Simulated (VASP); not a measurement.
Set up this calculation in VASP 6.6.1, as the native input.

```
Task                   : single point
Functional             : PBE
Potentials or basis    : VASP PAW PBE potentials, release 64 (Nd_3, Si, I), 4f in core
Cutoff                 : 500 eV
k mesh                 : 12 × 12 × 4
Occupations            : gaussian, width 0.1 eV
Spin                   : no spin polarisation
Dipole correction      : no
Mended                 : yes
Further INCAR settings : ALGO = Normal; EDIFF = 1e-06; NBANDS = 33
```

The structure of Nd3Si2I lies in POSCAR:

```
Nd3Si2I
1.0
    4.3511587104      0.0000000000      0.0000000000
   -2.1755793552      3.7682139791      0.0000000000
    0.0000000000      0.0000000000     11.3623966687
Nd Si I
3 2 1
Direct
    0.3333333333      0.6666666667      0.2117268647
    0.0000000000      0.0000000000      0.5000000000
    0.6666666667      0.3333333333      0.7882731353
    0.3333333333      0.6666666667      0.6576299202
    0.6666666667      0.3333333333      0.3423700798
    0.0000000000      0.0000000000      0.0000000000
```

The input as run:

INCAR

```
SYSTEM = Nd3Si2I
ALGO = Normal
EDIFF = 1E-6
ENCUT = 500
GGA = PE
GGA_COMPAT = .False.
ISIF = 2
ISMEAR = 0
LASPH = .True.
LCHARG = .False.
LMAXMIX = 6
LREAL = .False.
LWAVE = .False.
NBANDS = 33
NELM = 200
PREC = Accurate
SIGMA = 0.1
```

KPOINTS

```
k-points
0
Gamma
  12 12 4
  0 0 0
```

Potentials or basis: VASP PAW PBE potentials, release 64 (Nd_3, Si, I), 4f in core.

Launch:

```console
$ cat potpaw_PBE.64/Nd_3/POTCAR potpaw_PBE.64/Si/POTCAR potpaw_PBE.64/I/POTCAR > POTCAR
$ mpirun -np 1 vasp_std > vasp.out
```

Results of the run:

| Item | Value |
| --- | --- |
| Pressure | -1.0 GPa |
| Largest force | 0.009 eV/Å |
| Band gap on the k mesh | zero (bands 24 and 25 overlap by 0.17 eV) |

Caveat: spin-orbit coupling is left out, which moves the levels of the heavy elements; the 4f electrons are frozen in the core, so they carry no moment and show no levels; the run has no spin polarisation.

Wall time 3.3 min on 1 thread of Intel(R) Xeon(R) 6975P-C (Granite Rapids), on a shared host, peak memory 0.52 GiB.
